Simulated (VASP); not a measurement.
# AlBSb3P2 (P6/mmm) in VASP: notebook

AlBSb3P2 is run at these levels: PBE; tasks: single point.

All numbers are computed with VASP 6.6.1; they aren't measurements. Logs are shortened: lines on timing, memory, paths and dates and some standing lists are left out, and cuts for length are marked.

### 1 The cell of the first run

The structure is hexagonal, space group P6/mmm (No. 191). Conventional cell: a = 8.558 Å, b = 8.558 Å, c = 3.918 Å, α = 90.00°, β = 90.00°, γ = 120.00°. Al (site symmetry 6/mmm) has 2 B at 1.96 Å within 2.6 Å. B (site symmetry 6/mmm) has 2 Al at 1.96 Å within 2.6 Å. Within 3.3 Å of Sb (site symmetry mmm) lie 2 P at 2.47 Å. Within 3.3 Å of P (site symmetry -6m2) lie 3 Sb at 2.47 Å.

The cell was generated, and may not be a known phase.

### 2 Single point, PBE

INCAR reads:

```
SYSTEM = AlBSb3P2
ALGO     = Normal         ! electronic algorithm
EDIFF    = 1E-6           ! SCF threshold, eV
ENCUT    = 500            ! plane-wave cutoff, eV
GGA      = PE             ! functional
GGA_COMPAT= .False.      
ISIF     = 2              ! what is computed and relaxed
ISMEAR   = 0              ! smearing method
LASPH    = .True.         ! aspherical terms in the spheres
LCHARG   = .True.         ! write CHGCAR
LELF     = .True.         ! ELF
LREAL    = .False.        ! projectors in reciprocal space
LVHAR    = .True.       
LWAVE    = .False.        ! write WAVECAR
NBANDS   = 24             ! bands
NELM     = 120            ! most SCF steps
PREC     = Accurate       ! precision mode
SIGMA    = 0.2            ! smearing width, eV
```

KPOINTS reads:

```
k-points
0
Gamma
  3 3 3
  0 0 0
```

POSCAR reads:

```
AlBSb3P2
1.0
    8.5577857429      0.0000000000      0.0000000000
   -4.2788928715      7.4112598535      0.0000000000
    0.0000000000      0.0000000000      3.9176975888
Al B Sb P
1 1 3 2
Direct
    0.0000000000      0.0000000000      0.0000000000
    0.0000000000      0.0000000000      0.5000000000
    0.5000000000      0.0000000000      0.5000000000
    0.0000000000      0.5000000000      0.5000000000
    0.5000000000      0.5000000000      0.5000000000
    0.3333333333      0.6666666667      0.5000000000
    0.6666666667      0.3333333333      0.5000000000
```

Potentials or basis: VASP PAW PBE potentials, release 64 (Al, B, Sb, P).

Run with:

```sh
cat potpaw_PBE.64/Al/POTCAR potpaw_PBE.64/B/POTCAR potpaw_PBE.64/Sb/POTCAR potpaw_PBE.64/P/POTCAR > POTCAR
mpirun -np 1 vasp_std > vasp.out
```

OUTCAR:

```text
SYSTEM = AlBSb3P2
   EDIFF = 1E-6
   ENCUT = 500
   GGA = PE
   ISIF = 2
   ISMEAR = 0
   LASPH = .True.
   LREAL = .False.
   NELM = 120
   PREC = Accurate

 ion  position               nearest neighbor table
   1  0.000  0.000  0.000-   2 1.96   2 1.96
   2  0.000  0.000  0.500-   1 1.96   1 1.96
   3  0.500  0.000  0.500-   6 2.47   7 2.47
   4  0.000  0.500  0.500-   6 2.47   7 2.47
   5  0.500  0.500  0.500-   6 2.47   7 2.47
   6  0.333  0.667  0.500-   4 2.47   3 2.47   5 2.47
   7  0.667  0.333  0.500-   4 2.47   3 2.47   5 2.47

  LATTYP: Found a hexagonal cell.
 ALAT       =     8.5577857429
 C/A-ratio  =     0.4577933716

  Lattice vectors:

 A1 = (   8.5577857429,   0.0000000000,   0.0000000000)
 A2 = (  -4.2788928715,   7.4112598535,   0.0000000000)
 A3 = (   0.0000000000,   0.0000000000,   3.9176975888)

Analysis of symmetry for initial positions (statically):
=====================================================================
 Subroutine PRICEL returns:
 Original cell was already a primitive cell.

 Routine SETGRP: Setting up the symmetry group for a
 hexagonal supercell.

 Subroutine GETGRP returns: Found 24 space group operations
 (whereof 24 operations were pure point group operations)
 out of a pool of 24 trial point group operations.

The static configuration has the point symmetry D_6h.

Analysis of symmetry for dynamics (positions and initial velocities):
=====================================================================
 Subroutine PRICEL returns:
 Original cell was already a primitive cell.

 Routine SETGRP: Setting up the symmetry group for a
 hexagonal supercell.

 Subroutine GETGRP returns: Found 24 space group operations
 (whereof 24 operations were pure point group operations)
 out of a pool of 24 trial point group operations.

The dynamic configuration has the point symmetry D_6h.

 Subroutine INISYM returns: Found 24 space group operations
 (whereof 24 operations are pure point group operations),
 and found     1 'primitive' translations

----------------------------------------------------------------------------------------

                                     Primitive cell

  volume of cell :     248.4759

  direct lattice vectors                    reciprocal lattice vectors
     8.557785743  0.000000000  0.000000000     0.116852657  0.067464913  0.000000000
    -4.278892872  7.411259853  0.000000000     0.000000000  0.134929826  0.000000000
     0.000000000  0.000000000  3.917697589     0.000000000  0.000000000  0.255251963

  length of vectors
     8.557785743  8.557785743  3.917697589     0.134929826  0.134929826  0.255251963

  position of ions in fractional coordinates (direct lattice)
     0.000000000  0.000000000  0.000000000
     0.000000000  0.000000000  0.500000000
     0.500000000  0.000000000  0.500000000
     0.000000000  0.500000000  0.500000000
     0.500000000  0.500000000  0.500000000
     0.333333333  0.666666667  0.500000000
     0.666666667  0.333333333  0.500000000

  ion indices of the primitive-cell ions
   primitive index   ion index
                 1           1
                 2           2
                 3           3
                 4           4
                 5           5
                 6           6
                 7           7

----------------------------------------------------------------------------------------

 KPOINTS: k-points

Automatic generation of k-mesh.
 Grid dimensions read from file:
 generate k-points for:    3    3    3

 Generating k-lattice:

  Cartesian coordinates                     Fractional coordinates (reciprocal lattice)
     0.038950886  0.022488304  0.000000000     0.333333333 -0.000000000  0.000000000
     0.000000000  0.044976609  0.000000000     0.000000000  0.333333333  0.000000000
     0.000000000  0.000000000  0.085083988     0.000000000  0.000000000  0.333333333

  Length of vectors
     0.044976609  0.044976609  0.085083988

  Shift w.r.t. Gamma in fractional coordinates (k-lattice)
     0.000000000  0.000000000  0.000000000

 Subroutine IBZKPT returns following result:
 ===========================================

 Found      6 irreducible k-points:

 Following reciprocal coordinates:
            Coordinates               Weight
  0.000000  0.000000  0.000000      1.000000
  0.333333  0.000000  0.000000      6.000000
  0.333333  0.333333  0.000000      2.000000
  0.000000  0.000000  0.333333      2.000000
  0.333333  0.000000  0.333333     12.000000
  0.333333  0.333333  0.333333      4.000000
   k-points           NKPTS =      6   k-points in BZ     NKDIM =      6   number of bands    NBANDS=     24
   number of dos      NEDOS =    301   number of ions     NIONS =      7
   total plane-waves  NPLWV = 122880
   dimension x,y,z NGX =    64 NGY =   64 NGZ =   30
   dimension x,y,z NGXF=   128 NGYF=  128 NGZF=   60
   ions per type =               1   1   3   2
   NGX,Y,Z   is equivalent  to a cutoff of  12.43, 12.43, 12.73 a.u.
   NGXF,Y,Z  is equivalent  to a cutoff of  24.87, 24.87, 25.46 a.u.
 SYSTEM =  AlBSb3P2
   PREC   = accura    normal or accurate (medium, high low for compatibility)
   ISTART =      0    job   : 0-new  1-cont  2-samecut
   ICHARG =      2    charge: 1-file 2-atom 10-const
   ISPIN  =      1    spin polarized calculation?
   LNONCOLLINEAR =      F non collinear calculations
   LSORBIT =      F    spin-orbit coupling
   LASPH  =      T    aspherical Exc in radial PAW
   ENCUT  =  500.0 eV  36.75 Ry    6.06 a.u.  15.60 15.60  7.14*2*pi/ulx,y,z
   NELM   =    120;   NELMIN=  2; NELMDL= -5     # of ELM steps
   EDIFF  = 0.1E-05   stopping-criterion for ELM
   LREAL  =      F    real-space projection
   EDIFFG = 0.1E-04   stopping-criterion for IOM
   NSW    =      0    number of steps for IOM
   IBRION =     -1    ionic relax: 0-MD 1-quasi-New 2-CG
   NFREE  =      0    steps in history (QN), initial steepest desc. (CG)
   ISIF   =      2    stress and relaxation
   ISYM   =      2    0-nonsym 1-usesym 2-fastsym
   POTIM  = 0.5000    time-step for ionic-motion
   TEBEG  =    0.0;   TEEND  =   0.0 temperature during run
   PSTRESS=    0.0 pullay stress
   NELECT =      31.0000    total number of electrons
   NUPDOWN=      -1.0000    fix difference up-down
   EMIN   =  10.00;   EMAX   =-10.00  energy-range for DOS
   EFERMI =   0.00;   METHOD = LEGACY
   ISMEAR =     0;   SIGMA  =   0.20  broadening in eV -4-tet -1-fermi 0-gaus
   EFERMI_NEDOS =   21; number of points for ismear=-14 and -15
   IALGO  =     38    algorithm
   IMIX   =      4    mixing-type and parameters
     AMIX     =   0.40;   BMIX     =  1.00
     AMIX_MAG =   1.60;   BMIX_MAG =  1.00
  volume/ion in A,a.u.               =      35.50       239.54
  Fermi-wavevector in a.u.,A,eV,Ry     =   0.818026  1.545846  9.104571  0.669167
  Thomas-Fermi vector in A             =   1.928579
   LORBIT       =      0    0 simple, 1 ext, 2 COOP (PROOUT), +10 PAW based schemes
   GGA     = PE    functional components
   LHFCALC =     F    Hartree Fock is set to
   AEXX    =    0.0000 exact exchange contribution
   IVDW    =     0    specifies the selected vdW correction
   LEPSILON=     F    determine dielectric tensor
   LRPA    =     F    only Hartree local field effects (RPA)
 non-spin polarized calculation
 Gauss-broadening in eV      SIGMA  =   0.20
  energy-cutoff  :      500.00
  volume of cell :      248.48
 maximum number of plane-waves:      6368
 NGX is ok and might be reduce to    64

 number of electron      30.9999999 magnetization

 Free energy of the ion-electron system (eV)
  ---------------------------------------------------
  ext. energy  EPLUGINS =         0.00000000
  ---------------------------------------------------
  free energy    TOTEN  =       -25.09494464 eV

  energy without entropy =      -24.97781821  energy(sigma->0) =      -25.03638142

 E-fermi :   2.2712     XC(G=0):  -7.6566

 val. band max:        2.1757763533   @ k =   0.3333   0.0000   0.0000
 cond. band min:       2.3279642184   @ k =   0.3333   0.0000   0.3333
 fundamental gap:      0.1521878651
 Fermi energy:         2.2712197490

 k-point     1 :       0.0000    0.0000    0.0000
  band No.  band energies     occupation
      1     -10.0014      2.00000
      2      -8.7584      2.00000
      3      -7.2830      2.00000
      4      -7.2830      2.00000
      5      -5.1729      2.00000
      6      -2.9266      2.00000
[... 16 lines left out ...]
     23       6.1636      0.00000
     24       6.7265      0.00000

 k-point     2 :       0.3333    0.0000    0.0000
  band No.  band energies     occupation
      1      -9.8396      2.00000
      2      -9.2056      2.00000
      3      -7.2896      2.00000
      4      -6.5296      2.00000
      5      -5.1937      2.00000
      6      -4.5429      2.00000
[... 16 lines left out ...]
     23       6.0603      0.00000
     24       6.8396      0.00000

 k-point     3 :       0.3333    0.3333    0.0000
  band No.  band energies     occupation
      1      -9.5725      2.00000
      2      -9.5725      2.00000
      3      -7.3008      2.00000
      4      -5.6267      2.00000
      5      -5.6267      2.00000
      6      -5.1662      2.00000
[... 16 lines left out ...]
     23       6.5271      0.00000
     24       6.9485      0.00000

 k-point     4 :       0.0000    0.0000    0.3333
  band No.  band energies     occupation
      1      -9.7299      2.00000
      2      -8.5555      2.00000
      3      -6.9161      2.00000
      4      -6.9161      2.00000
      5      -4.3515      2.00000
      6      -2.5488      2.00000
[... 16 lines left out ...]
     23       5.1969      0.00000
     24       6.3521      0.00000

 k-point     5 :       0.3333    0.0000    0.3333
  band No.  band energies     occupation
      1      -9.5729      2.00000
      2      -8.9644      2.00000
      3      -6.9223      2.00000
      4      -6.1979      2.00000
      5      -4.4355      2.00000
      6      -4.1679      2.00000
[... 16 lines left out ...]
     23       5.5692      0.00000
     24       6.5637      0.00000

 k-point     6 :       0.3333    0.3333    0.3333
  band No.  band energies     occupation
      1      -9.3147      2.00000
      2      -9.3147      2.00000
      3      -6.9312      2.00000
      4      -5.3110      2.00000
      5      -5.3110      2.00000
      6      -4.3415      2.00000
[... 16 lines left out ...]
     23       5.6755      0.00000
     24       6.5723      0.00000

------------------------ aborting loop because EDIFF is reached ----------------------------------------

  FORCE on cell =-STRESS in cart. coord.  units (eV):
  Direction    XX          YY          ZZ          XY          YZ          ZX
  --------------------------------------------------------------------------------------
  -------------------------------------------------------------------------------------
  Total        0.3116764      0.3116764     -0.0815557     -0.0000000     -0.0000000      0.0000000
  in kB        2.0096950      2.0096950     -0.5258725     -0.0000000     -0.0000000      0.0000000
  external PRESSURE =       1.1645059 kB  Pullay stress =       0.0000000 kB

 VOLUME and BASIS-vectors are now :
 -----------------------------------------------------------------------------
  energy-cutoff  :      500.00
  volume of cell :      248.48
      direct lattice vectors                 reciprocal lattice vectors
     8.557785743  0.000000000  0.000000000     0.116852657  0.067464913  0.000000000
    -4.278892872  7.411259853  0.000000000     0.000000000  0.134929826  0.000000000
     0.000000000  0.000000000  3.917697589     0.000000000  0.000000000  0.255251963

 POSITION                                       TOTAL-FORCE (eV/Angst)
 -----------------------------------------------------------------------------------
      0.00000      0.00000      0.00000        -0.000000      0.000000      0.000000
      0.00000      0.00000      1.95885        -0.000000      0.000000      0.000000
      4.27889      0.00000      1.95885        -0.000000      0.000000      0.000000
     -2.13945      3.70563      1.95885        -0.000000      0.000000      0.000000
      2.13945      3.70563      1.95885        -0.000000      0.000000      0.000000
     -0.00000      4.94084      1.95885        -0.000000      0.000000     -0.000000
      4.27889      2.47042      1.95885         0.000000     -0.000000      0.000000
 -----------------------------------------------------------------------------------
    total drift:                               -0.000000     -0.000000      0.000000

  FREE ENERGIE OF THE ION-ELECTRON SYSTEM (eV)
  ---------------------------------------------------
  free  energy   TOTEN  =       -25.0949446378 eV

  energy  without entropy=      -24.9778182065  energy(sigma->0) =      -25.03638142
```

It took 69 s on 1 thread of Intel Xeon 8481C, shared host; peak memory 0.35 GiB.

What came out:

* Free energy: -25.0949 eV
* Pressure: 0.1 GPa
* Band gap on the k mesh: zero (an odd number of electrons rules out a gap without spin polarisation)

Stress tensor (GPa, compression positive):
```
 0.20  0.00  0.00
 0.00  0.20  0.00
 0.00  0.00 -0.05
```

Levels at points of the mesh, in eV from the Fermi level:
```
           k point  band 12  band 13  band 14  band 15  band 16  band 17  band 18  band 19
(0.00, 0.00, 0.00)    -1.28    -0.13     0.25     0.34     0.34     0.39     0.39     1.51
```

Caveat: the k points lie up to 0.53 Å⁻¹ apart, too coarse for converged energies and pressures of a metal; spin-orbit coupling is left out, which moves the levels of the heavy elements; an odd number of electrons without spin polarisation forces a metal; a magnetic or distorted state may lie lower.

(Part 1 of 2 ends here.)

The gap in the log of VASP goes by the Fermi energy; the results here count the filled bands.